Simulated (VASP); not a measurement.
# LaPRuO (P4/nmm) in VASP: notebook

The runs below take LaPRuO through single point, relaxation of cell and atoms, with PBE.

All numbers are computed with VASP 6.6.1; they aren't measurements. Logs are shortened: lines on timing, memory, paths and dates and some standing lists are left out, and cuts for length are marked.

## 1. The cell of the first run

It takes space group P4/nmm (No. 129, tetragonal). Conventional cell: a = 4.048 Å, b = 4.048 Å, c = 8.410 Å, α = 90.00°, β = 90.00°, γ = 90.00°. La (site symmetry 4mm) has 4 O at 2.39 Å within 3.2 Å. P (site symmetry 4mm) has 4 Ru at 2.37 Å within 3.1 Å. Within 3.1 Å of Ru (site symmetry -4m2) lie 4 P at 2.37 Å and 4 Ru at 2.86 Å. Within 3.2 Å of O (site symmetry -4m2) lie 4 La at 2.39 Å and 4 O at 2.86 Å.

## 2. Single point, PBE

The input, INCAR:

```
SYSTEM = LaPRuO
ALGO = Normal
EDIFF = 1E-6
ENCUT = 520
GGA = PE
ISIF = 2
ISMEAR = 0
LASPH = .True.
LCHARG = .True.
LELF = .True.
LREAL = .False.
LVHAR = .True.
LWAVE = .False.
NBANDS = 46
NELM = 80
PREC = Accurate
SIGMA = 0.1
```

The input, KPOINTS:

```
k-points
0
Gamma
  4 4 2
  0 0 0
```

The input, POSCAR:

```
LaPRuO
1.0
    4.0480000000      0.0000000000      0.0000000000
    0.0000000000      4.0480000000      0.0000000000
    0.0000000000      0.0000000000      8.4100000000
La P Ru O
2 2 2 2
Direct
    0.0000000000      0.5000000000      0.8490630000
    0.5000000000      0.0000000000      0.1509370000
    0.5000000000      0.0000000000      0.6470500000
    0.0000000000      0.5000000000      0.3529500000
    0.0000000000      0.0000000000      0.5000000000
    0.5000000000      0.5000000000      0.5000000000
    0.5000000000      0.5000000000      0.0000000000
    0.0000000000      0.0000000000      0.0000000000
```

Potentials or basis: VASP PAW PBE potentials, release 64 (La, P, Ru_pv, O).

Started as:

```sh
> cat potpaw_PBE.64/La/POTCAR potpaw_PBE.64/P/POTCAR potpaw_PBE.64/Ru_pv/POTCAR potpaw_PBE.64/O/POTCAR > POTCAR
> mpirun -np 1 vasp_std > vasp.out
```

OUTCAR:

```text
SYSTEM = LaPRuO
   EDIFF = 1E-6
   ENCUT = 520
   GGA = PE
   ISIF = 2
   ISMEAR = 0
   LASPH = .True.
   LREAL = .False.
   NELM = 80
   PREC = Accurate

 ion  position               nearest neighbor table
   1  0.000  0.500  0.849-   7 2.39   8 2.39   8 2.39   7 2.39
   2  0.500  0.000  0.151-   7 2.39   8 2.39   7 2.39   8 2.39
   3  0.500  0.000  0.647-   5 2.37   6 2.37   6 2.37   5 2.37
   4  0.000  0.500  0.353-   5 2.37   6 2.37   5 2.37   6 2.37
   5  0.000  0.000  0.500-   3 2.37   4 2.37   4 2.37   3 2.37   6 2.86   6 2.86   6 2.86   6 2.86

   6  0.500  0.500  0.500-   3 2.37   4 2.37   3 2.37   4 2.37   5 2.86   5 2.86   5 2.86   5 2.86

   7  0.500  0.500  0.000-   1 2.39   2 2.39   2 2.39   1 2.39
   8  0.000  0.000  0.000-   1 2.39   2 2.39   1 2.39   2 2.39

  LATTYP: Found a simple tetragonal cell.
 ALAT       =     4.0480000000
 C/A-ratio  =     2.0775691700

  Lattice vectors:

 A1 = (   4.0480000000,   0.0000000000,   0.0000000000)
 A2 = (   0.0000000000,   4.0480000000,   0.0000000000)
 A3 = (   0.0000000000,   0.0000000000,   8.4100000000)

Analysis of symmetry for initial positions (statically):
=====================================================================
 Subroutine PRICEL returns:
 Original cell was already a primitive cell.

 Routine SETGRP: Setting up the symmetry group for a
 simple tetragonal supercell.

 Subroutine GETGRP returns: Found 16 space group operations
 (whereof  8 operations were pure point group operations)
 out of a pool of 16 trial point group operations.

The static configuration has the point symmetry D_2d.
 The point group associated with its full space group is D_4h.

Analysis of symmetry for dynamics (positions and initial velocities):
=====================================================================
 Subroutine PRICEL returns:
 Original cell was already a primitive cell.

 Routine SETGRP: Setting up the symmetry group for a
 simple tetragonal supercell.

 Subroutine GETGRP returns: Found 16 space group operations
 (whereof  8 operations were pure point group operations)
 out of a pool of 16 trial point group operations.

The dynamic configuration has the point symmetry D_2d.
 The point group associated with its full space group is D_4h.

 Subroutine INISYM returns: Found 16 space group operations
 (whereof  8 operations are pure point group operations),
 and found     1 'primitive' translations

----------------------------------------------------------------------------------------

                                     Primitive cell

  volume of cell :     137.8088

  direct lattice vectors                    reciprocal lattice vectors
     4.048000000  0.000000000  0.000000000     0.247035573  0.000000000  0.000000000
     0.000000000  4.048000000  0.000000000     0.000000000  0.247035573  0.000000000
     0.000000000  0.000000000  8.410000000     0.000000000  0.000000000  0.118906064

  length of vectors
     4.048000000  4.048000000  8.410000000     0.247035573  0.247035573  0.118906064

  position of ions in fractional coordinates (direct lattice)
     0.000000000  0.500000000  0.849063000
     0.500000000  0.000000000  0.150937000
     0.500000000  0.000000000  0.647050000
     0.000000000  0.500000000  0.352950000
     0.000000000  0.000000000  0.500000000
     0.500000000  0.500000000  0.500000000
     0.500000000  0.500000000  0.000000000
     0.000000000  0.000000000  0.000000000

  ion indices of the primitive-cell ions
   primitive index   ion index
                 1           1
                 2           2
                 3           3
                 4           4
                 5           5
                 6           6
                 7           7
                 8           8

----------------------------------------------------------------------------------------

 KPOINTS: k-points

Automatic generation of k-mesh.
 Grid dimensions read from file:
 generate k-points for:    4    4    2

 Generating k-lattice:

  Cartesian coordinates                     Fractional coordinates (reciprocal lattice)
     0.061758893  0.000000000  0.000000000     0.250000000  0.000000000  0.000000000
     0.000000000  0.061758893  0.000000000     0.000000000  0.250000000  0.000000000
     0.000000000  0.000000000  0.059453032     0.000000000  0.000000000  0.500000000

  Length of vectors
     0.061758893  0.061758893  0.059453032

  Shift w.r.t. Gamma in fractional coordinates (k-lattice)
     0.000000000  0.000000000  0.000000000

 Subroutine IBZKPT returns following result:
 ===========================================

 Found     12 irreducible k-points:

 Following reciprocal coordinates:
            Coordinates               Weight
  0.000000  0.000000  0.000000      1.000000
  0.250000  0.000000  0.000000      4.000000
  0.500000  0.000000  0.000000      2.000000
  0.250000  0.250000  0.000000      4.000000
  0.500000  0.250000  0.000000      4.000000
  0.500000  0.500000  0.000000      1.000000
  0.000000  0.000000  0.500000      1.000000
  0.250000  0.000000  0.500000      4.000000
  0.500000  0.000000  0.500000      2.000000
  0.250000  0.250000  0.500000      4.000000
  0.500000  0.250000  0.500000      4.000000
  0.500000  0.500000  0.500000      1.000000
   k-points           NKPTS =     12   k-points in BZ     NKDIM =     12   number of bands    NBANDS=     46
   number of dos      NEDOS =    301   number of ions     NIONS =      8
   total plane-waves  NPLWV =  57600
   dimension x,y,z NGX =    30 NGY =   30 NGZ =   64
   dimension x,y,z NGXF=    60 NGYF=   60 NGZF=  128
   ions per type =               2   2   2   2
   NGX,Y,Z   is equivalent  to a cutoff of  12.32, 12.32, 12.65 a.u.
   NGXF,Y,Z  is equivalent  to a cutoff of  24.64, 24.64, 25.30 a.u.
 SYSTEM =  LaPRuO
   PREC   = accura    normal or accurate (medium, high low for compatibility)
   ISTART =      0    job   : 0-new  1-cont  2-samecut
   ICHARG =      2    charge: 1-file 2-atom 10-const
   ISPIN  =      1    spin polarized calculation?
   LNONCOLLINEAR =      F non collinear calculations
   LSORBIT =      F    spin-orbit coupling
   LASPH  =      T    aspherical Exc in radial PAW
   ENCUT  =  520.0 eV  38.22 Ry    6.18 a.u.   7.53  7.53 15.64*2*pi/ulx,y,z
   NELM   =     80;   NELMIN=  2; NELMDL= -5     # of ELM steps
   EDIFF  = 0.1E-05   stopping-criterion for ELM
   LREAL  =      F    real-space projection
   EDIFFG = 0.1E-04   stopping-criterion for IOM
   NSW    =      0    number of steps for IOM
   IBRION =     -1    ionic relax: 0-MD 1-quasi-New 2-CG
   NFREE  =      0    steps in history (QN), initial steepest desc. (CG)
   ISIF   =      2    stress and relaxation
   ISYM   =      2    0-nonsym 1-usesym 2-fastsym
   POTIM  = 0.5000    time-step for ionic-motion
   TEBEG  =    0.0;   TEEND  =   0.0 temperature during run
   PSTRESS=    0.0 pullay stress
   NELECT =      72.0000    total number of electrons
   NUPDOWN=      -1.0000    fix difference up-down
   EMIN   =  10.00;   EMAX   =-10.00  energy-range for DOS
   EFERMI =   0.00;   METHOD = LEGACY
   ISMEAR =     0;   SIGMA  =   0.10  broadening in eV -4-tet -1-fermi 0-gaus
   EFERMI_NEDOS =   21; number of points for ismear=-14 and -15
   IALGO  =     38    algorithm
   IMIX   =      4    mixing-type and parameters
     AMIX     =   0.40;   BMIX     =  1.00
     AMIX_MAG =   1.60;   BMIX_MAG =  1.00
  volume/ion in A,a.u.               =      17.23       116.25
  Fermi-wavevector in a.u.,A,eV,Ry     =   1.318540  2.491679 23.654380  1.738548
  Thomas-Fermi vector in A             =   2.448503
   LORBIT       =      0    0 simple, 1 ext, 2 COOP (PROOUT), +10 PAW based schemes
   GGA     = PE    functional components
   LHFCALC =     F    Hartree Fock is set to
   AEXX    =    0.0000 exact exchange contribution
   IVDW    =     0    specifies the selected vdW correction
   LEPSILON=     F    determine dielectric tensor
   LRPA    =     F    only Hartree local field effects (RPA)
 non-spin polarized calculation
 Gauss-broadening in eV      SIGMA  =   0.10
  energy-cutoff  :      520.00
  volume of cell :      137.81
 maximum number of plane-waves:      3727
   NGX = 15   NGY = 15   NGZ = 31

 number of electron      71.9999999 magnetization

 Free energy of the ion-electron system (eV)
  ---------------------------------------------------
  ext. energy  EPLUGINS =         0.00000000
  ---------------------------------------------------
  free energy    TOTEN  =       -65.47583379 eV

  energy without entropy =      -65.47506118  energy(sigma->0) =      -65.47544748

 E-fermi :   8.8468     XC(G=0): -11.1095

 val. band max:        8.6994948500   @ k =   0.0000   0.0000   0.0000
 cond. band min:       9.0143397133   @ k =   0.0000   0.0000   0.0000
 fundamental gap:      0.3148448634
 Fermi energy:         8.8467569297

 k-point     1 :       0.0000    0.0000    0.0000
  band No.  band energies     occupation
      1     -33.8642      2.00000
      2     -33.8642      2.00000
      3     -33.5838      2.00000
      4     -33.5838      2.00000
      5     -33.5638      2.00000
      6     -33.4922      2.00000
[... 38 lines left out ...]
     45      11.9578      0.00000
     46      11.9728      0.00000

 k-point     2 :       0.2500    0.0000    0.0000
  band No.  band energies     occupation
      1     -33.8277      2.00000
      2     -33.8236      2.00000
      3     -33.6296      2.00000
      4     -33.6254      2.00000
      5     -33.5529      2.00000
      6     -33.5022      2.00000
[... 38 lines left out ...]
     45      11.9607      0.00000
     46      11.9797      0.00000

 k-point     3 :       0.5000    0.0000    0.0000
  band No.  band energies     occupation
      1     -33.7333      2.00000
      2     -33.7333      2.00000
      3     -33.7251      2.00000
      4     -33.7251      2.00000
      5     -33.5271      2.00000
      6     -33.5271      2.00000
[... 430 lines left out ...]
     45      11.9516      0.00000
     46      11.9792      0.00000

 k-point    12 :       0.5000    0.5000    0.5000
  band No.  band energies     occupation
      1     -33.9079      2.00000
      2     -33.9079      2.00000
      3     -33.5541      2.00000
      4     -33.5541      2.00000
      5     -33.5263      2.00000
      6     -33.5263      2.00000
[... 38 lines left out ...]
     45      11.9567      0.00000
     46      11.9568      0.00000

------------------------ aborting loop because EDIFF is reached ----------------------------------------

  FORCE on cell =-STRESS in cart. coord.  units (eV):
  Direction    XX          YY          ZZ          XY          YZ          ZX
  --------------------------------------------------------------------------------------
  -------------------------------------------------------------------------------------
  Total       -0.9967166     -0.9967166     -1.4120765      0.0000000      0.0000000      0.0000000
  in kB      -11.5879142    -11.5879142    -16.4169250      0.0000000      0.0000000      0.0000000
  external PRESSURE =     -13.1975844 kB  Pullay stress =       0.0000000 kB

 VOLUME and BASIS-vectors are now :
 -----------------------------------------------------------------------------
  energy-cutoff  :      520.00
  volume of cell :      137.81
      direct lattice vectors                 reciprocal lattice vectors
     4.048000000  0.000000000  0.000000000     0.247035573  0.000000000  0.000000000
     0.000000000  4.048000000  0.000000000     0.000000000  0.247035573  0.000000000
     0.000000000  0.000000000  8.410000000     0.000000000  0.000000000  0.118906064

 POSITION                                       TOTAL-FORCE (eV/Angst)
 -----------------------------------------------------------------------------------
      0.00000      2.02400      7.14062        -0.000000     -0.000000      0.974834
      2.02400      0.00000      1.26938        -0.000000     -0.000000     -0.974834
      2.02400      0.00000      5.44169         0.000000      0.000000     -1.204350
      0.00000      2.02400      2.96831        -0.000000     -0.000000      1.204350
      0.00000      0.00000      4.20500        -0.000000     -0.000000      0.000000
      2.02400      2.02400      4.20500        -0.000000      0.000000      0.000000
      2.02400      2.02400      0.00000        -0.000000     -0.000000      0.000000
      0.00000      0.00000      0.00000        -0.000000      0.000000      0.000000
 -----------------------------------------------------------------------------------
    total drift:                                0.000000      0.000000      0.000000

  FREE ENERGIE OF THE ION-ELECTRON SYSTEM (eV)
  ---------------------------------------------------
  free  energy   TOTEN  =       -65.4758337856 eV

  energy  without entropy=      -65.4750611825  energy(sigma->0) =      -65.47544748
```

Run time: 59 s. Hardware: 1 thread of Intel Xeon 6975P-C (Granite Rapids), shared host; peak memory 0.29 GiB.

Results:

| Item | Value |
| --- | --- |
| Free energy | -65.4758 eV |
| Pressure | -1.3 GPa |
| Largest force | 1.204 eV/Å |
| Band gap on the k mesh | zero (bands 36 and 37 overlap by 0.91 eV) |

Forces on the atoms (eV/Å):
```
La   0.000  0.000  0.975
La   0.000  0.000 -0.975
P    0.000  0.000 -1.204
P    0.000  0.000  1.204
Ru   0.000  0.000  0.000
Ru   0.000  0.000  0.000
O    0.000  0.000  0.000
O    0.000  0.000  0.000
```

Caveat: the k points lie up to 0.39 Å⁻¹ apart, too coarse for converged energies and pressures of a metal; spin-orbit coupling is left out, which moves the levels of the heavy elements; forces of over 1 eV/Å act on the atoms, so gaps and moduli don't describe the material at rest.

## 3. Single point, PBE

This run uses another cell than the first one, of 17.60 Å³/atom.

The input, INCAR:

```
PREC = Accurate
ENCUT = 520
EDIFF = 1E-7
ISMEAR = 0
SIGMA = 0.1
LREAL = False
LASPH = True
NELM = 100
ALGO = Normal
ISIF = 2
LWAVE = False
LCHARG = False
GGA = PE
NBANDS = 46
```

The input, KPOINTS:

```
regular mesh
0
Gamma
  6 6 4
```

The input, POSCAR:

```
LaPRuO
1.0
    4.0713378618      0.0000000000      0.0000000000
    0.0000000000      4.0713378618      0.0000000000
    0.0000000000      0.0000000000      8.4937213960
La P Ru O
2 2 2 2
Direct
    0.0000000000      0.5000000000      0.8551989534
    0.5000000000      0.0000000000      0.1448010466
    0.5000000000      0.0000000000      0.6353079963
    0.0000000000      0.5000000000      0.3646920037
    0.0000000000      0.0000000000      0.5000000000
    0.5000000000      0.5000000000      0.5000000000
    0.5000000000      0.5000000000      0.0000000000
    0.0000000000      0.0000000000      0.0000000000
```

Potentials or basis: VASP PAW PBE potentials, release 64 (La, P, Ru_pv, O).

Started as:

```sh
> cat potpaw_PBE.64/La/POTCAR potpaw_PBE.64/P/POTCAR potpaw_PBE.64/Ru_pv/POTCAR potpaw_PBE.64/O/POTCAR > POTCAR
> mpirun -np 1 vasp_std > vasp.out
```

OUTCAR:

```text
PREC = Accurate
   ENCUT = 520
   EDIFF = 1E-7
   ISMEAR = 0
   LREAL = False
   LASPH = True
   NELM = 100
   ISIF = 2
   GGA = PE

 ion  position               nearest neighbor table
   1  0.000  0.500  0.855-   7 2.38   8 2.38   8 2.38   7 2.38
   2  0.500  0.000  0.145-   7 2.38   8 2.38   7 2.38   8 2.38
   3  0.500  0.000  0.635-   5 2.34   6 2.34   6 2.34   5 2.34
   4  0.000  0.500  0.365-   5 2.34   6 2.34   5 2.34   6 2.34
[... 1395 lines left out ...]
  -------------------------------------------------------------------------------------
  Total       -0.4060026     -0.4060026     -0.2395048      0.0000000      0.0000000      0.0000000
  in kB       -4.6202672     -4.6202672     -2.7255392      0.0000000      0.0000000      0.0000000
  external PRESSURE =      -3.9886912 kB  Pullay stress =       0.0000000 kB

 VOLUME and BASIS-vectors are now :
 -----------------------------------------------------------------------------
  energy-cutoff  :      520.00
  volume of cell :      140.79
      direct lattice vectors                 reciprocal lattice vectors
     4.071337862  0.000000000  0.000000000     0.245619507  0.000000000  0.000000000
     0.000000000  4.071337862  0.000000000     0.000000000  0.245619507  0.000000000
     0.000000000  0.000000000  8.493721396     0.000000000  0.000000000  0.117734024

 POSITION                                       TOTAL-FORCE (eV/Angst)
 -----------------------------------------------------------------------------------
      0.00000      2.03567      7.26382        -0.000000      0.000000      0.038616
      2.03567      0.00000      1.22990         0.000000      0.000000     -0.038616
      2.03567      0.00000      5.39613        -0.000000      0.000000      0.019154
      0.00000      2.03567      3.09759        -0.000000     -0.000000     -0.019154
      0.00000      0.00000      4.24686        -0.000000     -0.000000      0.000000
      2.03567      2.03567      4.24686        -0.000000      0.000000      0.000000
      2.03567      2.03567      0.00000         0.000000     -0.000000      0.000000
      0.00000      0.00000      0.00000        -0.000000      0.000000      0.000000
 -----------------------------------------------------------------------------------
    total drift:                                0.000000      0.000000      0.000000

  FREE ENERGIE OF THE ION-ELECTRON SYSTEM (eV)
  ---------------------------------------------------
  free  energy   TOTEN  =       -65.5311347671 eV

  energy  without entropy=      -65.5172566671  energy(sigma->0) =      -65.52419572
```

OSZICAR:

```text
N       E                     dE             d eps       ncg     rms          rms(c)
DAV:   1     0.922502546571E+03    0.92250E+03   -0.31282E+04  3038   0.229E+03
DAV:   2     0.135240462235E+03   -0.78726E+03   -0.74776E+03  3064   0.479E+02
DAV:   3    -0.404091396150E+02   -0.17565E+03   -0.16851E+03  4184   0.219E+02
DAV:   4    -0.692746336268E+02   -0.28865E+02   -0.27356E+02  4894   0.712E+01
DAV:   5    -0.721972280342E+02   -0.29226E+01   -0.28395E+01  5104   0.228E+01    0.259E+01
DAV:   6    -0.663686716276E+02    0.58286E+01   -0.76278E+01  4368   0.384E+01    0.108E+01
DAV:   7    -0.655785562521E+02    0.79012E+00   -0.17481E+01  4818   0.259E+01    0.875E+00
DAV:   8    -0.655553179366E+02    0.23238E-01   -0.24119E+00  4560   0.937E+00    0.317E+00
DAV:   9    -0.655249991688E+02    0.30319E-01   -0.32165E-01  4928   0.323E+00    0.647E-01
DAV:  10    -0.655298427714E+02   -0.48436E-02   -0.46233E-02  4728   0.108E+00    0.299E-01
DAV:  11    -0.655308314989E+02   -0.98873E-03   -0.88199E-03  5088   0.526E-01    0.108E-01
DAV:  12    -0.655311159935E+02   -0.28449E-03   -0.14356E-03  4264   0.195E-01    0.539E-02
DAV:  13    -0.655311303746E+02   -0.14381E-04   -0.34414E-04  4984   0.115E-01    0.163E-02
DAV:  14    -0.655311349008E+02   -0.45261E-05   -0.36112E-05  4160   0.325E-02    0.981E-03
DAV:  15    -0.655311347014E+02    0.19934E-06   -0.12666E-05  4960   0.206E-02    0.226E-03
DAV:  16    -0.655311347226E+02   -0.21186E-07   -0.15732E-06  3920   0.655E-03    0.145E-03
DAV:  17    -0.655311347671E+02   -0.44463E-07   -0.17802E-07  2576   0.343E-03
   1 F= -.65531135E+02 E0= -.65524196E+02  d E =-.138781E-01
```

It took 2.6 min on 1 thread of Intel Xeon 6975P-C (Granite Rapids), shared host; peak memory 0.36 GiB.

Results:

* Free energy: -65.5311 eV
* Pressure: -0.4 GPa
* Largest force: 0.039 eV/Å
* Band gap on the k mesh: zero (bands 36 and 37 overlap by 0.98 eV)

Forces in eV/Å, atoms in the order of the input:
```
La   0.000  0.000  0.039
La   0.000  0.000 -0.039
P    0.000  0.000  0.019
P    0.000  0.000 -0.019
Ru   0.000  0.000  0.000
Ru   0.000  0.000  0.000
O    0.000  0.000  0.000
O    0.000  0.000  0.000
```

Levels at points of the mesh, in eV from the Fermi level:
```
           k point  band 34  band 35  band 36  band 37  band 38  band 39
(0.00, 0.00, 0.00)    -0.10     0.27     0.27     1.37     1.48     2.32
(0.50, 0.00, 0.00)    -2.01    -0.83    -0.83     1.63     1.63     1.85
(0.50, 0.50, 0.00)    -1.84    -0.75    -0.75    -0.71    -0.71     1.60
(0.00, 0.00, 0.50)     0.04     0.27     0.27     1.15     1.37     1.82
(0.50, 0.00, 0.50)    -1.97    -0.91    -0.91     1.80     1.80     1.99
(0.50, 0.50, 0.50)    -1.94    -0.76    -0.76    -0.71    -0.71     1.60
```

Caveat: spin-orbit coupling is left out, which moves the levels of the heavy elements.

(Part 1 of 2 ends here.)

The gap in the log of VASP goes by the Fermi energy; the results here count the filled bands.